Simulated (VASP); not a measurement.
# BeS (F-43m) in VASP: elastic constants with r2SCAN

Aim: the elastic constants of BeS with r2SCAN.

All numbers are computed with VASP 6.6.1; they aren't measurements. Logs are shortened: lines on timing, memory, paths and dates and some standing lists are left out, and cuts for length are marked.

**1. The cell of the first run**

Symmetry: F-43m, No. 216, cubic system. Conventional cell: a = 4.836 Å, b = 4.836 Å, c = 4.836 Å, α = 90.00°, β = 90.00°, γ = 90.00°. Be (site symmetry -43m) has 4 S at 2.09 Å within 2.8 Å. Within 2.8 Å of S (site symmetry -43m) lie 4 Be at 2.09 Å.

**2. Elastic constants, r2SCAN**

Contents of INCAR:

```
ALGO     = Normal         # electronic algorithm
EDIFF    = 1E-8           # SCF threshold, eV
ENCUT    = 600            # plane-wave cutoff, eV
IBRION   = 6              # ionic algorithm
ISIF     = 3              # what is computed and relaxed
ISMEAR   = 0              # smearing method
LASPH    = True           # aspherical terms in the spheres
LCHARG   = True           # write CHGCAR
LMIXTAU  = True         
LREAL    = False          # projectors in reciprocal space
LWAVE    = False          # write WAVECAR
METAGGA  = R2SCAN         # meta-GGA
NBANDS   = 11             # bands
NELM     = 60             # most SCF steps
NFREE    = 2            
NSW      = 1              # ionic steps
POTIM    = 0.015          # step
PREC     = Accurate       # precision mode
SIGMA    = 0.01           # smearing width, eV
```

Contents of KPOINTS:

```
k-points
0
Gamma
  8 8 8
```

Contents of POSCAR:

```
BeS
1.0
    0.0000000000      2.4181788098      2.4181788098
    2.4181788098      0.0000000000      2.4181788098
    2.4181788098      2.4181788098      0.0000000000
Be S
1 1
Direct
    0.0000000000      0.0000000000      0.0000000000
    0.7500000000      0.7500000000      0.7500000000
```

Potentials or basis: VASP PAW PBE potentials, release 64 (Be, S).

The run is started by

```bash
cat potpaw_PBE.64/Be/POTCAR potpaw_PBE.64/S/POTCAR > POTCAR
mpirun -np 1 vasp_std > vasp.out
```

OUTCAR:

```text
EDIFF = 1E-8
   ENCUT = 600
   IBRION = 6
   ISIF = 3
   ISMEAR = 0
   LASPH = True
   LREAL = False
   METAGGA = R2SCAN
   NELM = 60
   NFREE = 2
   NSW = 1
   POTIM = 0.015
   PREC = Accurate

 ion  position               nearest neighbor table
   1  0.000  0.000  0.000-   2 2.09   2 2.09   2 2.09   2 2.09
   2  0.750  0.750  0.750-   1 2.09   1 2.09   1 2.09   1 2.09

  LATTYP: Found a face centered cubic cell.
 ALAT       =     4.8363576196

  Lattice vectors:

 A1 = (   0.0000000000,   2.4181788098,   2.4181788098)
 A2 = (   2.4181788098,   0.0000000000,   2.4181788098)
 A3 = (   2.4181788098,   2.4181788098,   0.0000000000)

Analysis of symmetry for initial positions (statically):
=====================================================================
 Subroutine PRICEL returns:
 Original cell was already a primitive cell.

 Routine SETGRP: Setting up the symmetry group for a
 face centered cubic supercell.

 Subroutine GETGRP returns: Found 24 space group operations
 (whereof 24 operations were pure point group operations)
 out of a pool of 48 trial point group operations.

The static configuration has the point symmetry T_d .

Analysis of symmetry for dynamics (positions and initial velocities):
=====================================================================
 Subroutine PRICEL returns:
 Original cell was already a primitive cell.

 Routine SETGRP: Setting up the symmetry group for a
 face centered cubic supercell.

 Subroutine GETGRP returns: Found 24 space group operations
 (whereof 24 operations were pure point group operations)
 out of a pool of 48 trial point group operations.

The dynamic configuration has the point symmetry T_d .

 Subroutine INISYM returns: Found 24 space group operations
 (whereof 24 operations are pure point group operations),
 and found     1 'primitive' translations

----------------------------------------------------------------------------------------

                                     Primitive cell

  volume of cell :      28.2810

  direct lattice vectors                    reciprocal lattice vectors
     0.000000000  2.418178810  2.418178810    -0.206767175  0.206767175  0.206767175
     2.418178810  0.000000000  2.418178810     0.206767175 -0.206767175  0.206767175
     2.418178810  2.418178810  0.000000000     0.206767175  0.206767175 -0.206767175

  length of vectors
     3.419821269  3.419821269  3.419821269     0.358131252  0.358131252  0.358131252

  position of ions in fractional coordinates (direct lattice)
     0.000000000  0.000000000  0.000000000
     0.750000000  0.750000000  0.750000000

  ion indices of the primitive-cell ions
   primitive index   ion index
                 1           1
                 2           2

----------------------------------------------------------------------------------------

 KPOINTS: k-points

Automatic generation of k-mesh.
 Grid dimensions read from file:
 generate k-points for:    8    8    8

 Generating k-lattice:

  Cartesian coordinates                     Fractional coordinates (reciprocal lattice)
    -0.025845897  0.025845897  0.025845897     0.125000000  0.000000000  0.000000000
     0.025845897 -0.025845897  0.025845897     0.000000000  0.125000000  0.000000000
     0.025845897  0.025845897 -0.025845897     0.000000000  0.000000000  0.125000000

  Length of vectors
     0.044766406  0.044766406  0.044766406

  Shift w.r.t. Gamma in fractional coordinates (k-lattice)
     0.000000000  0.000000000  0.000000000

 Subroutine IBZKPT returns following result:
 ===========================================

 Found     29 irreducible k-points:

 Following reciprocal coordinates:
            Coordinates               Weight
  0.000000  0.000000  0.000000      1.000000
  0.125000  0.000000  0.000000      8.000000
[... 66 lines left out ...]
   METAGGA = R2SCAN    functional components
   LHFCALC =     F    Hartree Fock is set to
   AEXX    =    0.0000 exact exchange contribution
   IVDW    =     0    specifies the selected vdW correction
   LEPSILON=     F    determine dielectric tensor
   LRPA    =     F    only Hartree local field effects (RPA)
 finite differences with symmetry
 non-spin polarized calculation
 Gauss-broadening in eV      SIGMA  =   0.01
  energy-cutoff  :      600.00
  volume of cell :       28.28
 maximum number of plane-waves:       960
   NGX = 13   NGY = 13   NGZ = 13

--------------------------------------- Ionic step        1  -------------------------------------------

 number of electron       8.0000000 magnetization

 Free energy of the ion-electron system (eV)
  ---------------------------------------------------
  ext. energy  EPLUGINS =         0.00000000
  ---------------------------------------------------
  free energy    TOTEN  =       -14.78222570 eV

  energy without entropy =      -14.78222570  energy(sigma->0) =      -14.78222570

------------------------ aborting loop because EDIFF is reached ----------------------------------------

  FORCE on cell =-STRESS in cart. coord.  units (eV):
  Direction    XX          YY          ZZ          XY          YZ          ZX
  --------------------------------------------------------------------------------------
  -------------------------------------------------------------------------------------
  Total        0.4118030      0.4118030      0.4118030     -0.0000000     -0.0000000     -0.0000000
  in kB       23.3294666     23.3294666     23.3294666     -0.0000000     -0.0000000     -0.0000000
  external PRESSURE =      23.3294666 kB  Pullay stress =       0.0000000 kB
[... 89 lines left out ...]
  FREE ENERGIE OF THE ION-ELECTRON SYSTEM (eV)
  ---------------------------------------------------
  free  energy   TOTEN  =       -14.7726157009 eV

  energy  without entropy=      -14.7726157009  energy(sigma->0) =      -14.77261570

[... ionic steps 4 to 14 ...]

--------------------------------------- Ionic step       15  -------------------------------------------

 number of electron       8.0000000 magnetization

------------------------ aborting loop because EDIFF is reached ----------------------------------------
[... 67 lines left out ...]
--------------------------------------- Ionic step       17  -------------------------------------------

 number of electron       8.0000000 magnetization

 Free energy of the ion-electron system (eV)
  ---------------------------------------------------
  ext. energy  EPLUGINS =         0.00000000
  ---------------------------------------------------
  free energy    TOTEN  =       -14.78126658 eV

  energy without entropy =      -14.78126658  energy(sigma->0) =      -14.78126658

 E-fermi :   4.1995     XC(G=0): -10.2201

 val. band max:        4.1082683191   @ k =   0.0000   0.0000   0.0000
 cond. band min:       7.6090862763   @ k =   0.5000   0.5000   0.0000
 fundamental gap:      3.5008179572
 Fermi energy:         4.1995354909

 k-point     1 :       0.0000    0.0000    0.0000
  band No.  band energies     occupation
      1     -10.3002      2.00000
      2       4.0021      2.00000
      3       4.0566      2.00000
      4       4.1083      2.00000
      5      10.2906      0.00000
      6      10.3069      0.00000
      7      10.3274      0.00000
      8      10.8215      0.00000
      9      17.4950      0.00000
     10      17.4957      0.00000
     11      20.0327      0.00000
[... 309 lines left out ...]
 k-point    24 :      -0.3750    0.2500    0.1250
  band No.  band energies     occupation
      1      -8.3050      2.00000
      2      -1.3896      2.00000
      3       1.1851      2.00000
      4       2.1314      2.00000
      5      10.6539      0.00000
      6      11.3039      0.00000
      7      13.9701      0.00000
      8      15.3469      0.00000
      9      16.4558      0.00000
     10      20.3523      0.00000
     11      21.1867      0.00000

 [... further k-points ...]

------------------------ aborting loop because EDIFF is reached ----------------------------------------

  FORCE on cell =-STRESS in cart. coord.  units (eV):
  Direction    XX          YY          ZZ          XY          YZ          ZX
  --------------------------------------------------------------------------------------
  -------------------------------------------------------------------------------------
  Total        0.4127695      0.4144471      0.4144471      0.0000000     -0.0671673      0.0000000
  in kB       23.3842208     23.4792652     23.4792652      0.0000000     -3.8051647      0.0000000
  external PRESSURE =      23.4475838 kB  Pullay stress =       0.0000000 kB
[... 17 lines left out ...]
  FREE ENERGIE OF THE ION-ELECTRON SYSTEM (eV)
  ---------------------------------------------------
  free  energy   TOTEN  =       -14.7812665823 eV

  energy  without entropy=      -14.7812665823  energy(sigma->0) =      -14.78126658

 INTERNAL STRAIN TENSORS FROM STRAINED CELLS
 ============================================

 INTERNAL STRAIN TENSOR FOR ION    1 for displacements in x,y,z  (eV/Angst):
          X           Y           Z          XY          YZ          ZX
  --------------------------------------------------------------------------------
  x    -0.00000    -0.00000     0.00000     0.00000    -4.47651    -0.00000
  y     0.00000     0.00000    -0.00000     0.00000     0.00000    -4.47622
  z     0.00000    -0.00000    -0.00000    -4.47699    -0.00000     0.00000

 INTERNAL STRAIN TENSORS FROM DISPLACED ATOMS
 ============================================

 INTERNAL STRAIN TENSOR FOR ION    1 for displacements in x,y,z  (eV/Angst):
          X           Y           Z          XY          YZ          ZX
  --------------------------------------------------------------------------------
  x     0.00000    -0.00000    -0.00000     0.00000    -4.47838     0.00000
  y    -0.00000     0.00000    -0.00000     0.00000     0.00000    -4.47838
  z    -0.00000    -0.00000     0.00000    -4.47838     0.00000     0.00000

 INTERNAL STRAIN TENSOR FOR ION    2 for displacements in x,y,z  (eV/Angst):
          X           Y           Z          XY          YZ          ZX
  --------------------------------------------------------------------------------
  x     0.00000     0.00000     0.00000     0.00000     4.47760     0.00000
  y    -0.00000     0.00000    -0.00000     0.00000     0.00000     4.47760
  z     0.00000     0.00000     0.00000     4.47760     0.00000     0.00000

 Eigenvectors and eigenvalues of the dynamical matrix
 ----------------------------------------------------

   1 f  =   17.223362 THz   108.217574 2PiTHz  574.509512 cm-1    71.230069 meV
             X         Y         Z           dx          dy          dz
      0.000000  0.000000  0.000000    -0.883509    0.000000    0.000000
      3.627268  3.627268  3.627268     0.468414    0.000000    0.000000
[... 21 lines left out ...]
   6 f/i=    0.000116 THz     0.000728 2PiTHz    0.003867 cm-1     0.000479 meV
             X         Y         Z           dx          dy          dz
      0.000000  0.000000  0.000000     0.000000   -0.468414    0.000000
      3.627268  3.627268  3.627268     0.000000   -0.883509    0.000000

--------------------------------------------------------------------------------------------------------

 ELASTIC MODULI CONTR FROM IONIC RELAXATION (kBar)
 Direction    XX          YY          ZZ          XY          YZ          ZX
 --------------------------------------------------------------------------------
 XX          -0.0000     -0.0000     -0.0000     -0.0000      0.0000     -0.0000
 YY          -0.0000     -0.0000     -0.0000     -0.0000     -0.0000      0.0000
 ZZ          -0.0000     -0.0000     -0.0000      0.0000     -0.0000     -0.0000
 XY          -0.0000     -0.0000      0.0000   -133.0298      0.0000      0.0000
 YZ           0.0000     -0.0000     -0.0000      0.0000   -133.0298      0.0000
 ZX          -0.0000      0.0000     -0.0000      0.0000      0.0000   -133.0298
 --------------------------------------------------------------------------------

 TOTAL ELASTIC MODULI (kBar)
 Direction    XX          YY          ZZ          XY          YZ          ZX
 --------------------------------------------------------------------------------
 XX        1705.5783    697.7185    697.7185      0.0000      0.0000     -0.0000
 YY         697.7185   1705.5783    697.7185     -0.0000     -0.0000     -0.0000
 ZZ         697.7185    697.7185   1705.5783     -0.0000     -0.0000      0.0000
 XY           0.0000     -0.0000     -0.0000    898.1861      0.0000      0.0000
 YZ           0.0000     -0.0000     -0.0000      0.0000    898.1861      0.0000
 ZX          -0.0000     -0.0000      0.0000      0.0000      0.0000    898.1861
 --------------------------------------------------------------------------------
```

Wall time 21 min (1 thread of Intel Xeon 6975P-C (Granite Rapids), shared host); peak memory 0.24 GiB.

What came out:

```yaml
Elastic_constants_C11_C12_C44: 173, 72, 90 GPa
Voigt_bulk_modulus: 106 GPa
Highest_phonon_frequency_at_Γ_LO-TO_splitting_left_out: 575 cm⁻¹
```

Phonon frequencies in cm⁻¹ (negative: imaginary):
```csv
q point,frequencies
"(0.000, 0.000, 0.000)",0 0 0 575 575 575
```

Elastic tensor in Voigt notation (GPa, in the Cartesian axes of the cell as first typed):
```
173  72  72   0   0   0
 72 173  72   0   0   0
 72  72 173   0   0   0
  0   0   0  90   0   0
  0   0   0   0  90   0
  0   0   0   0   0  90
```

Clamped-ion elastic tensor (GPa):
```
173  72  72   0   0   0
 72 173  72   0   0   0
 72  72 173   0   0   0
  0   0   0 103   0   0
  0   0   0   0 103   0
  0   0   0   0   0 103
```

On the elastic constants: the cell is under a pressure of 2.3 GPa, the mean of the first three numbers on the first "in kB" line of OUTCAR. By the convention of its IBRION = 6 tables, VASP leaves the pressure out of the nine constants of the upper-left block (C11, C12, …, C33). The slopes of stress against strain, which give the moduli and decide stability, include it. So 2.3 GPa was added to those nine, and the others, such as C44, are unchanged. That makes C11 173 GPa in place of 171, and the Voigt bulk modulus 106 GPa in place of 103. The table in the OUTCAR excerpt is as VASP printed it.

Caveat: the cell is under stress, which shifts elastic constants; the PAW data sets were made with another functional, which shifts forces and pressure a little.
